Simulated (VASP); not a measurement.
# Si26SnC27 (a cell with a defect) in VASP: further runs

The runs below take Si26SnC27 (a cell with a defect) through relaxation of the atoms, single point, with PBE.

Program: VASP 6.6.1. These are calculated values, not measurements. Logs are shortened: lines on timing, memory, paths and dates and some standing lists are left out, and cuts for length are marked.

### Step 1. The cell of the first run

The cell holds a defect, 54 atoms: a = 9.245 Å, b = 9.245 Å, c = 9.245 Å, α = 60.00°, β = 60.00°, γ = 60.00°.

### Step 2. Relaxation of the atoms, PBE

INCAR

```
  PREC = Accurate
  ENCUT = 520
  EDIFF = 1E-6
  ISMEAR = -1
  SIGMA = 0.01
  LREAL = Auto
  LASPH = True
  NELM = 60
  ALGO = Normal
  ISIF = 2
  LWAVE = False
  LCHARG = False
  GGA = PE
  IBRION = 2
  NSW = 60
  EDIFFG = -0.03
  LUSENCCL = False
```

KPOINTS

```
Automatic mesh
0
Gamma
  3 3 3
```

POSCAR

```
Si26SnC27
1.0
    0.0000000000      6.5370000000      6.5370000000
    6.5370000000      0.0000000000      6.5370000000
    6.5370000000      6.5370000000      0.0000000000
Sn Si C
1 26 27
Direct
    0.0000000000      0.0000000000      0.0000000000
    0.0000000000      0.0000000000      0.3333333333
    0.0000000000      0.0000000000      0.6666666667
    0.0000000000      0.3333333333      0.0000000000
    0.0000000000      0.3333333333      0.3333333333
    0.0000000000      0.3333333333      0.6666666667
    0.0000000000      0.6666666667      0.0000000000
    0.0000000000      0.6666666667      0.3333333333
    0.0000000000      0.6666666667      0.6666666667
    0.3333333333      0.0000000000      0.0000000000
    0.3333333333      0.0000000000      0.3333333333
    0.3333333333      0.0000000000      0.6666666667
    0.3333333333      0.3333333333      0.0000000000
    0.3333333333      0.3333333333      0.3333333333
    0.3333333333      0.3333333333      0.6666666667
    0.3333333333      0.6666666667      0.0000000000
    0.3333333333      0.6666666667      0.3333333333
    0.3333333333      0.6666666667      0.6666666667
    0.6666666667      0.0000000000      0.0000000000
    0.6666666667      0.0000000000      0.3333333333
    0.6666666667      0.0000000000      0.6666666667
    0.6666666667      0.3333333333      0.0000000000
    0.6666666667      0.3333333333      0.3333333333
    0.6666666667      0.3333333333      0.6666666667
    0.6666666667      0.6666666667      0.0000000000
    0.6666666667      0.6666666667      0.3333333333
    0.6666666667      0.6666666667      0.6666666667
    0.0833333333      0.0833333333      0.0833333333
    0.0833333333      0.0833333333      0.4166666667
    0.0833333333      0.0833333333      0.7500000000
    0.0833333333      0.4166666667      0.0833333333
    0.0833333333      0.4166666667      0.4166666667
    0.0833333333      0.4166666667      0.7500000000
    0.0833333333      0.7500000000      0.0833333333
    0.0833333333      0.7500000000      0.4166666667
    0.0833333333      0.7500000000      0.7500000000
    0.4166666667      0.0833333333      0.0833333333
    0.4166666667      0.0833333333      0.4166666667
    0.4166666667      0.0833333333      0.7500000000
    0.4166666667      0.4166666667      0.0833333333
    0.4166666667      0.4166666667      0.4166666667
    0.4166666667      0.4166666667      0.7500000000
    0.4166666667      0.7500000000      0.0833333333
    0.4166666667      0.7500000000      0.4166666667
    0.4166666667      0.7500000000      0.7500000000
    0.7500000000      0.0833333333      0.0833333333
    0.7500000000      0.0833333333      0.4166666667
    0.7500000000      0.0833333333      0.7500000000
    0.7500000000      0.4166666667      0.0833333333
    0.7500000000      0.4166666667      0.4166666667
    0.7500000000      0.4166666667      0.7500000000
    0.7500000000      0.7500000000      0.0833333333
    0.7500000000      0.7500000000      0.4166666667
    0.7500000000      0.7500000000      0.7500000000
```

Potentials or basis: VASP PAW PBE potentials, release 64 (Sn_d, Si, C).

On the command line:

```
> cat potpaw_PBE.64/Sn_d/POTCAR potpaw_PBE.64/Si/POTCAR potpaw_PBE.64/C/POTCAR > POTCAR
> mpirun -np 1 vasp_std > vasp.out
```

OUTCAR:

```text
PREC = Accurate
   ENCUT = 520
   EDIFF = 1E-6
   ISMEAR = -1
   LREAL = Auto
   LASPH = True
   NELM = 60
   ISIF = 2
   GGA = PE
   IBRION = 2
   NSW = 60
   EDIFFG = -0.03

 ion  position               nearest neighbor table
   1  0.000  0.000  0.000-  28 1.89  30 1.89  34 1.89  46 1.89   7 3.08   8 3.08  10 3.08  12 3.08
                            16 3.08  19 3.08  20 3.08  22 3.08   2 3.08   3 3.08   4 3.08   6 3.08
   2  0.000  0.000  0.333-  28 1.89  29 1.89  35 1.89  47 1.89  10 3.08  11 3.08  17 3.08  20 3.08
                            23 3.08   1 3.08   4 3.08   5 3.08   8 3.08  21 3.08   9 3.08   3 3.08
   3  0.000  0.000  0.667-  30 1.89  29 1.89  36 1.89  48 1.89  12 3.08  18 3.08  19 3.08  21 3.08
                            24 3.08   1 3.08   6 3.08   7 3.08   9 3.08  11 3.08   5 3.08   2 3.08
   4  0.000  0.333  0.000-  28 1.89  31 1.89  33 1.89  49 1.89  10 3.08  13 3.08  15 3.08  22 3.08
                            23 3.08   1 3.08   2 3.08   5 3.08   6 3.08   9 3.08  25 3.08   7 3.08
   5  0.000  0.333  0.333-  29 1.89  31 1.89  50 1.89  32 1.89  14 3.08  23 3.08   2 3.08   4 3.08
                            11 3.08  13 3.08   3 3.08   7 3.08  24 3.08  26 3.08   6 3.08   8 3.08
   6  0.000  0.333  0.667-  30 1.89  32 1.89  33 1.89  51 1.89  15 3.08  22 3.08  24 3.08   1 3.08
                             3 3.08   4 3.08  12 3.08  14 3.08  27 3.08   8 3.08   9 3.08   5 3.08
   7  0.000  0.667  0.000-  34 1.89  31 1.89  36 1.89  52 1.89  16 3.08  18 3.08  19 3.08  25 3.08
                            26 3.08   1 3.08   3 3.08   8 3.08   9 3.08  13 3.08   5 3.08   4 3.08
   8  0.000  0.667  0.333-  32 1.89  34 1.89  35 1.89  53 1.89  17 3.08  20 3.08  26 3.08   1 3.08
                             2 3.08   7 3.08  16 3.08  14 3.08  27 3.08   5 3.08   9 3.08   6 3.08
   9  0.000  0.667  0.667-  36 1.89  35 1.89  33 1.89  54 1.89  25 3.08  27 3.08   3 3.08   7 3.08
[... 62 lines left out ...]
  53  0.750  0.750  0.417-   8 1.89  20 1.89  26 1.89  27 1.89
  54  0.750  0.750  0.750-  27 1.89  21 1.89  25 1.89   9 1.89

  LATTYP: Found a face centered cubic cell.
 ALAT       =    13.0740000000

  Lattice vectors:

 A1 = (   0.0000000000,   6.5370000000,   6.5370000000)
 A2 = (   6.5370000000,   0.0000000000,   6.5370000000)
 A3 = (   6.5370000000,   6.5370000000,   0.0000000000)

Analysis of symmetry for initial positions (statically):
=====================================================================
 Subroutine PRICEL returns:
 Original cell was already a primitive cell.

 Routine SETGRP: Setting up the symmetry group for a
 face centered cubic supercell.

 Subroutine GETGRP returns: Found 24 space group operations
 (whereof 24 operations were pure point group operations)
 out of a pool of 48 trial point group operations.

The static configuration has the point symmetry T_d .

Analysis of symmetry for dynamics (positions and initial velocities):
=====================================================================
 Subroutine PRICEL returns:
 Original cell was already a primitive cell.

 Routine SETGRP: Setting up the symmetry group for a
 face centered cubic supercell.
[... 207 lines left out ...]
     AMIX     =   0.40;   BMIX     =  1.00
     AMIX_MAG =   1.60;   BMIX_MAG =  1.00
  volume/ion in A,a.u.               =      10.35        69.82
  Fermi-wavevector in a.u.,A,eV,Ry     =   1.210754  2.287993 19.945116  1.465925
  Thomas-Fermi vector in A             =   2.346291
   LORBIT       =      0    0 simple, 1 ext, 2 COOP (PROOUT), +10 PAW based schemes
   GGA     = PE    functional components
   LHFCALC =     F    Hartree Fock is set to
   AEXX    =    0.0000 exact exchange contribution
   IVDW    =     0    specifies the selected vdW correction
   LEPSILON=     F    determine dielectric tensor
   LRPA    =     F    only Hartree local field effects (RPA)
 conjugate gradient relaxation of ions
 non-spin polarized calculation
  energy-cutoff  :      520.00
  volume of cell :      558.68
 maximum number of plane-waves:     15070
 NGX is ok and might be reduce to    70

--------------------------------------- Ionic step        1  -------------------------------------------

 number of electron     226.0000009 magnetization

 Free energy of the ion-electron system (eV)
  ---------------------------------------------------
  ext. energy  EPLUGINS =         0.00000000
  ---------------------------------------------------
  free energy    TOTEN  =      -399.38431574 eV

  energy without entropy =     -399.38431574  energy(sigma->0) =     -399.38431574

------------------------ aborting loop because EDIFF is reached ----------------------------------------

  FORCE on cell =-STRESS in cart. coord.  units (eV):
  Direction    XX          YY          ZZ          XY          YZ          ZX
  --------------------------------------------------------------------------------------
  -------------------------------------------------------------------------------------
  Total       29.7538053     29.7538053     29.7538053      0.0000000     -0.0000000     -0.0000000
  in kB       85.3272303     85.3272303     85.3272303      0.0000000     -0.0000000     -0.0000000
  external PRESSURE =      85.3272303 kB  Pullay stress =       0.0000000 kB
[... 603 lines left out ...]
--------------------------------------- Ionic step        8  -------------------------------------------

 number of electron     226.0000006 magnetization

 Free energy of the ion-electron system (eV)
  ---------------------------------------------------
  ext. energy  EPLUGINS =         0.00000000
  ---------------------------------------------------
  free energy    TOTEN  =      -401.62196306 eV

  energy without entropy =     -401.62196306  energy(sigma->0) =     -401.62196306

 E-fermi :   8.6678     XC(G=0): -11.4248

 val. band max:        8.3791099451   @ k =   0.0000   0.0000   0.0000
 cond. band min:       9.8377366100   @ k =   0.3333   0.3333   0.0000
 fundamental gap:      1.4586266649
 Fermi energy:         8.6678481430

 k-point     1 :       0.0000    0.0000    0.0000
  band No.  band energies     occupation
      1     -12.2271      2.00000
      2     -12.2271      2.00000
      3     -12.2271      2.00000
      4     -12.0566      2.00000
      5     -12.0566      2.00000
      6      -7.1498      2.00000
[... 501 lines left out ...]
    124      13.3562      0.00000
    125      13.3788      0.00000
 [bands above 125 left out]

------------------------ aborting loop because EDIFF is reached ----------------------------------------

  FORCE on cell =-STRESS in cart. coord.  units (eV):
  Direction    XX          YY          ZZ          XY          YZ          ZX
  --------------------------------------------------------------------------------------
  -------------------------------------------------------------------------------------
  Total       25.0977208     25.0977208     25.0977208     -0.0000000      0.0000000     -0.0000000
  in kB       71.9746258     71.9746258     71.9746258     -0.0000000      0.0000000     -0.0000000
  external PRESSURE =      71.9746258 kB  Pullay stress =       0.0000000 kB
[... 69 lines left out ...]
  FREE ENERGIE OF THE ION-ELECTRON SYSTEM (eV)
  ---------------------------------------------------
  free  energy   TOTEN  =      -401.6219630590 eV

  energy  without entropy=     -401.6219630590  energy(sigma->0) =     -401.62196306

 reached required accuracy - stopping structural energy minimisation
```

Wall time 7.1 min (1 × NVIDIA H100 80GB with 1 thread of AMD EPYC 7R13 (Zen 3), shared host); peak memory 1.7 GiB.

What came out:

```yaml
Free_energy: -401.6220 eV
Energy_gained_by_relaxing: 41.4 meV/atom
Ionic_steps: 8
Pressure_after_relaxing: 7.2 GPa
Largest_force_after_relaxing: 0.009 eV/Å
Band_gap_on_the_k_mesh: 1.46 eV
```

Forces on the atoms (eV/Å):
```
Sn   0.000  0.000  0.000
Si  -0.002 -0.002 -0.001
Si   0.002  0.002 -0.001
Si  -0.002 -0.001 -0.002
Si   0.005 -0.005 -0.005
Si   0.001  0.002 -0.002
Si   0.002 -0.001  0.002
Si   0.001 -0.002  0.002
Si  -0.005  0.005  0.005
Si  -0.001 -0.002 -0.002
Si  -0.005  0.005 -0.005
Si   0.002  0.001 -0.002
Si  -0.005 -0.005  0.005
Si   0.005  0.005  0.005
Si   0.000  0.000  0.007
Si   0.002 -0.002  0.001
Si   0.000  0.007  0.000
Si  -0.007  0.000  0.000
Si  -0.001  0.002  0.002
Si  -0.002  0.001  0.002
Si   0.005 -0.005  0.005
Si  -0.002  0.002  0.001
Si   0.007  0.000  0.000
Si   0.000 -0.007  0.000
Si   0.005  0.005 -0.005
Si   0.000  0.000 -0.007
Si  -0.005 -0.005 -0.005
C   -0.002 -0.002 -0.002
C    0.000  0.000  0.002
C    0.002  0.002 -0.002
C    0.000  0.002  0.000
C   -0.002  0.000  0.000
C    0.003 -0.003 -0.005
C    0.002 -0.002  0.002
C    0.003 -0.005 -0.003
C    0.005 -0.003 -0.003
C    0.002  0.000  0.000
C    0.000 -0.002  0.000
C   -0.003  0.003 -0.005
C    0.000  0.000 -0.002
C   -0.003 -0.003 -0.003
C    0.003  0.003 -0.003
C   -0.003 -0.005  0.003
C    0.003 -0.003  0.003
C    0.005  0.003  0.003
C   -0.002  0.002  0.002
C   -0.005  0.003 -0.003
C   -0.003  0.005 -0.003
C   -0.005 -0.003  0.003
C   -0.003  0.003  0.003
C    0.003  0.005  0.003
C   -0.003 -0.003  0.005
C    0.003  0.003  0.005
C    0.000  0.000  0.000
```

Step by step:
| step | energy change (eV) | largest force (eV/Å) | pressure (GPa) |
| --- | --- | --- | --- |
| 1 | 0.0000 | 6.5244 | 8.53 |
| 2 | -1.2185 | 2.9713 | 7.57 |
| 3 | -2.0988 | 0.9133 | 7.30 |
| 4 | -2.1477 | 0.6766 | 7.20 |
| 5 | -2.2298 | 0.1634 | 7.21 |
| 6 | -2.2374 | 0.0466 | 7.19 |
| 7 | -2.2374 | 0.0409 | 7.19 |
| 8 | -2.2376 | 0.0088 | 7.20 |

Levels at points of the mesh, in eV from the valence-band top:
```tsv
k point	band 109	band 110	band 111	band 112	band 113	band 114	band 115	band 116	band 117	band 118
(0.00, 0.00, 0.00)	-0.56	-0.56	0.00	0.00	0.00	2.50	2.50	2.50	2.66	2.66
```

Caveat: spin-orbit coupling is left out, which moves the levels of the heavy elements.

(Part 1 of 2 ends here.)
